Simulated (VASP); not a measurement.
# Yb (Fm-3m) in VASP: further runs, part 3 of 3

VASP 6.6.1.

### 5 Single point, PBEsol, collinear spin, ferromagnetic start

This run uses another cell than the first one, of 41.28 Å³/atom.

Input file INCAR:

```
SYSTEM = Yb
PREC = Accurate ; ENCUT = 520
EDIFF = 1E-6 ; ISMEAR = -1
SIGMA = 0.05 ; LREAL = .FALSE.
LASPH = .TRUE. ; NELM = 150
ALGO = Normal ; ISIF = 2
LWAVE = .FALSE. ; LCHARG = .FALSE.
ISPIN = 2 ; MAGMOM = 1
LORBIT = 11 ; LMAXMIX = 6
GGA = PS ; NBANDS = 22
```

Input file KPOINTS:

```
regular mesh
0
G
  8 8 8
  0 0 0
```

Input file POSCAR:

```
Yb
1.0
    0.0000000000      2.7431000000      2.7431000000
    2.7431000000      0.0000000000      2.7431000000
    2.7431000000      2.7431000000      0.0000000000
Yb
1
Direct
    0.0000000000      0.0000000000      0.0000000000
```

Potentials or basis: VASP PAW PBE potentials, release 64 (Yb).

On the command line:

```sh
$ cat potpaw_PBE.64/Yb/POTCAR > POTCAR
$ mpirun -np 1 vasp_std > vasp.out
```

OUTCAR:

```text
SYSTEM = Yb
   PREC = Accurate
   ENCUT = 520
   EDIFF = 1E-6
   ISMEAR = -1
   LREAL = .FALSE.
   LASPH = .TRUE.
   NELM = 150
   ISIF = 2
   ISPIN = 2
   LORBIT = 11
   GGA = PS

 ion  position               nearest neighbor table
   1  0.000  0.000  0.000-

  LATTYP: Found a face centered cubic cell.
 ALAT       =     5.4862000000

  Lattice vectors:

 A1 = (   0.0000000000,   2.7431000000,   2.7431000000)
 A2 = (   2.7431000000,   0.0000000000,   2.7431000000)
 A3 = (   2.7431000000,   2.7431000000,   0.0000000000)

Analysis of symmetry for initial positions (statically):
=====================================================================
 Subroutine PRICEL returns:
 Original cell was already a primitive cell.

 Routine SETGRP: Setting up the symmetry group for a
 face centered cubic supercell.

 Subroutine GETGRP returns: Found 48 space group operations
 (whereof 48 operations were pure point group operations)
 out of a pool of 48 trial point group operations.

The static configuration has the point symmetry O_h .

Analysis of symmetry for dynamics (positions and initial velocities):
=====================================================================
[... 787 lines left out ...]
      1     -50.7951      1.00000
      2     -23.0479      1.00000
      3     -23.0479      1.00000
      4     -23.0479      1.00000
      5      -3.8222      1.00000
      6       0.6232      0.99984
[... 589 lines left out ...]
     21      12.0867      0.00000
     22      16.8429      0.00000

 [... further k-points ...]

------------------------ aborting loop because EDIFF is reached ----------------------------------------

  FORCE on cell =-STRESS in cart. coord.  units (eV):
  Direction    XX          YY          ZZ          XY          YZ          ZX
  --------------------------------------------------------------------------------------
  -------------------------------------------------------------------------------------
  Total       -0.8742657     -0.8742657     -0.8742657      0.0000000      0.0000000      0.0000000
  in kB      -33.9311921    -33.9311921    -33.9311921      0.0000000      0.0000000      0.0000000
  external PRESSURE =     -33.9311921 kB  Pullay stress =       0.0000000 kB

 VOLUME and BASIS-vectors are now :
 -----------------------------------------------------------------------------
  energy-cutoff  :      520.00
  volume of cell :       41.28
      direct lattice vectors                 reciprocal lattice vectors
     0.000000000  2.743100000  2.743100000    -0.182275528  0.182275528  0.182275528
     2.743100000  0.000000000  2.743100000     0.182275528 -0.182275528  0.182275528
     2.743100000  2.743100000  0.000000000     0.182275528  0.182275528 -0.182275528

 POSITION                                       TOTAL-FORCE (eV/Angst)
 -----------------------------------------------------------------------------------
      0.00000      0.00000      0.00000         0.000000     -0.000000      0.000000
 -----------------------------------------------------------------------------------
    total drift:                               -0.000000     -0.000000      0.000000

  FREE ENERGIE OF THE ION-ELECTRON SYSTEM (eV)
  ---------------------------------------------------
  free  energy   TOTEN  =        -3.8110299204 eV

  energy  without entropy=       -3.7960841718  energy(sigma->0) =       -3.80355705

 total charge

# of ion       s       p       d       f       tot
--------------------------------------------------
    1        2.215   5.975   0.207  13.648  22.044

 magnetization (x)

# of ion       s       p       d       f       tot
--------------------------------------------------
    1        0.000   0.000   0.000  -0.000  -0.000
```

stdout:

```text
POSCAR found type information on POSCAR Yb
 POSCAR found :  1 types and       1 ions
 scaLAPACK will be used
 -----------------------------------------------------------------------------
|                                                                             |
|                                                                             |
|     You enforced a specific xc type in the INCAR file but a different       |
|     I HOPE YOU KNOW WHAT YOU ARE DOING!                                     |
|                                                                             |
 -----------------------------------------------------------------------------

 LDA part: xc-table for (Slater+PW92), standard interpolation
 POSCAR, INCAR and KPOINTS ok, starting setup
 FFT: planning ... GRIDC
 FFT: planning ... GRID_SOFT
 FFT: planning ... GRID
 WAVECAR not read
 entering main loop
```

Run time: 9.5 min. Hardware: 1 thread of Intel Xeon 8259CL, shared host; peak memory 0.23 GiB.

Results:

```
Free energy                                           : -3.8110 eV
Pressure                                              : -3.4 GPa
Band gap on the k mesh                                : zero (filled and empty bands overlap)
Net moment                                            : 0.00 μB per cell
Valence electrons inside the program's atomic spheres : Yb 22.04
```

Levels at points of the mesh, in eV from the Fermi level:
Spin up:
```csv
k point,band 8,band 9,band 10,band 11,band 12,band 13,band 14,band 15,band 16,band 17
"(0.00, 0.00, 0.00)",-0.36,-0.36,-0.28,-0.28,-0.28,2.69,2.69,2.69,4.53,4.53
"(0.50, 0.00, 0.00)",-0.37,-0.37,-0.30,-0.30,-0.28,0.13,2.51,2.51,5.87,5.87
"(0.50, 0.50, 0.00)",-0.36,-0.36,-0.32,-0.31,-0.31,0.26,1.29,5.88,6.24,6.26
```
Spin down:
| k point | band 9 | band 10 | band 11 | band 12 | band 13 | band 14 | band 15 | band 16 |
| --- | --- | --- | --- | --- | --- | --- | --- | --- |
| (0.00, 0.00, 0.00) | -0.36 | -0.28 | -0.28 | -0.28 | 2.69 | 2.69 | 2.69 | 4.53 |
| (0.50, 0.00, 0.00) | -0.37 | -0.30 | -0.30 | -0.28 | 0.13 | 2.51 | 2.51 | 5.87 |
| (0.50, 0.50, 0.00) | -0.36 | -0.32 | -0.31 | -0.31 | 0.26 | 1.29 | 5.88 | 6.24 |

Caveat: the cell stands under tension; the PAW data sets were made with another functional, which shifts forces and pressure a little; spin-orbit coupling is left out, which moves the levels of the heavy elements.

### 6 Single point, PBEsol, collinear spin, ferromagnetic start (42.93 Å³/atom)

This run uses another cell than the first one, of 42.93 Å³/atom.

Input file INCAR:

```
SYSTEM = Yb
PREC = Accurate
ENCUT = 520
EDIFF = 1E-7
ISMEAR = -1
SIGMA = 0.05
LREAL = .False.
LASPH = .True.
NELM = 150
ALGO = Fast
ISIF = 2
LWAVE = .False.
LCHARG = .False.
ISPIN = 2
MAGMOM = 1
LORBIT = 11
LMAXMIX = 6
GGA = PS
NBANDS = 22
```

Input file KPOINTS:

```
Automatic mesh
0
Gamma
  8 8 8
  0 0 0
```

Input file POSCAR:

```
Yb
1.0
    0.0000000000      2.7791975606      2.7791975606
    2.7791975606      0.0000000000      2.7791975606
    2.7791975606      2.7791975606      0.0000000000
Yb
1
Direct
    0.0000000000      0.0000000000      0.0000000000
```

Potentials or basis: VASP PAW PBE potentials, release 64 (Yb).

On the command line:

```sh
$ cat potpaw_PBE.64/Yb/POTCAR > POTCAR
$ mpirun -np 1 vasp_std > vasp.out
```

It took 15 min on 1 thread of Intel Xeon 8259CL, shared host; peak memory 0.23 GiB.

Results (log left out):

| Quantity | Value |
| --- | --- |
| Free energy | -3.7736 eV |
| Pressure | -4.5 GPa |
| Band gap on the k mesh | zero (filled and empty bands overlap) |
| Net moment | 0.00 μB per cell |
| Valence electrons inside the program's atomic spheres | Yb 22.03 |

Levels at points of the mesh, in eV from the Fermi level:
Spin up:
```
           k point  band 9  band 10  band 11  band 12  band 13  band 14  band 15  band 16
(0.00, 0.00, 0.00)   -0.35    -0.28    -0.28    -0.28     2.66     2.66     2.66     4.43
(0.50, 0.00, 0.00)   -0.36    -0.29    -0.29    -0.28     0.09     2.49     2.50     5.71
(0.50, 0.50, 0.00)   -0.35    -0.31    -0.30    -0.30     0.32     1.62     5.72     5.93
```
Spin down:
```tsv
k point	band 10	band 11	band 12	band 13	band 14	band 15
(0.00, 0.00, 0.00)	-0.28	-0.28	-0.28	2.66	2.66	2.66
(0.50, 0.00, 0.00)	-0.29	-0.29	-0.27	0.09	2.49	2.49
(0.50, 0.50, 0.00)	-0.31	-0.30	-0.30	0.32	1.69	5.72
```

Caveat: the cell stands under tension; the PAW data sets were made with another functional, which shifts forces and pressure a little; spin-orbit coupling is left out, which moves the levels of the heavy elements. The state reached can hang on the start; a lower one may exist.

### 7 Overview

```tsv
cell	gap on the mesh (eV)	pressure (GPa)	moment (μB)
a = 3.800 Å, angles 60.0°, 1 atom	-	-2.0	0.00
a = 3.827 Å, angles 60.0°, 1 atom	-	-3.2	0.00
a = 3.853 Å, angles 60.0°, 1 atom	none	-4.5	0.00
a = 3.879 Å, angles 60.0°, 1 atom	none	-3.4	0.00
a = 3.930 Å, angles 60.0°, 1 atom	none	-4.5	0.00
```

Alike in all rows: task single point; level PBEsol; potentials or basis VASP PAW PBE potentials, release 64 (Yb); spin collinear, ferromagnetic start; k mesh 8 × 8 × 8; cutoff (eV) 520; smearing fermi-dirac 0.05 eV.

Caveats: the PAW data sets were made with another functional, which shifts forces and pressure a little; spin-orbit coupling is left out, which moves the levels of the heavy elements; the cell stands under tension (at least some runs).

Absolute energies hang on the potentials; compare differences alone.
